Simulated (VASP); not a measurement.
The system is Sn.

```xyz
2
Lattice="0.0000 3.2845 3.0953 3.2845 0.0000 3.0953 3.2845 3.2845 0.0000" Properties=species:S:1:pos:R:3 pbc="T T T"
Sn    0.0000    0.0000    0.0000
Sn    1.6422    1.6422    1.5476
```

This cell differs from its parent crystal: uniaxial z strain -5.8%.

Base run:

| Quantity | Value |
| --- | --- |
| Program | VASP 6.6.1 |
| Functional | r2SCAN |
| Potentials or basis | VASP PAW PBE potentials, release 64 (Sn_d) |
| Cutoff | 550 eV |
| k mesh | 6 × 6 × 6 |
| Occupations | fermi-dirac, width 0.02 eV |
| Spin | no spin polarisation |

Its results: pressure 2.9 GPa.

Question: The run is repeated on the same cell with these changes: functional from r2SCAN to PBE; cutoff from 550 eV to 500 eV. What comes out?

Answer: Pressure 4.4 GPa.

Caveats: the PAW data sets were made with another functional, which shifts forces and pressure a little (at least some runs); the cell stands under pressure (at least some runs).

Wall times with 2 atoms in the input: PBE single point, 45 s; r2SCAN single point, 1.9 min. They ran on one MPI rank of Intel Xeon 8481C. Launch command: `mpirun -np 1 vasp_std > vasp.out`. The times give a sense of scale, and aren't a controlled comparison. The hosts were shared with other jobs.
